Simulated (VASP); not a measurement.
Wanted: the native input for a VASP 6.6.1 run.

* Task: single point
* Functional: PBE
* Potentials or basis: VASP PAW PBE potentials, release 64 (Zn, S)
* Cutoff: 500 eV
* k mesh: 4 × 4 × 4
* Occupations: gaussian, width 0.1 eV
* Spin: no spin polarisation
* Dipole correction: no
* Further INCAR settings: ALGO = Normal; EDIFF = 1e-06; NBANDS = 29

The structure of Zn3S lies in POSCAR:

```
Zn3S
1.0
    3.9543140458      0.0000000000      0.0000000000
    0.0000000000      3.9543140458      0.0000000000
    0.0000000000      0.0000000000      3.9543140458
Zn S
3 1
Direct
    0.0000000000      0.5000000000      0.5000000000
    0.5000000000      0.0000000000      0.5000000000
    0.5000000000      0.5000000000      0.0000000000
    0.0000000000      0.0000000000      0.0000000000
```

These files were run (other wordings do the same):

INCAR

```
PREC = Accurate
ENCUT = 500
EDIFF = 1E-6
ISMEAR = 0
SIGMA = 0.1
LREAL = False
LASPH = True
NELM = 120
ALGO = Normal
ISIF = 2
LWAVE = False
LCHARG = False
GGA = PE
NBANDS = 29
GGA_COMPAT = False
```

KPOINTS

```
Automatic mesh
0
Gamma
  4 4 4
```

Potentials or basis: VASP PAW PBE potentials, release 64 (Zn, S).

Run with:

```console
$ cat potpaw_PBE.64/Zn/POTCAR potpaw_PBE.64/S/POTCAR > POTCAR
$ mpirun -np 1 vasp_std > vasp.out
```

It gave:

```json
{
  "Pressure": "4.8 GPa",
  "Band gap on the k mesh": "zero (bands 21 and 22 overlap by 2.85 eV)"
}
```

Caveat: the k points lie up to 0.40 Å⁻¹ apart, too coarse for converged energies and pressures of a metal.

Wall time 36 s on 1 thread of Intel Xeon 8481C, on a shared host, peak memory 0.16 GiB.
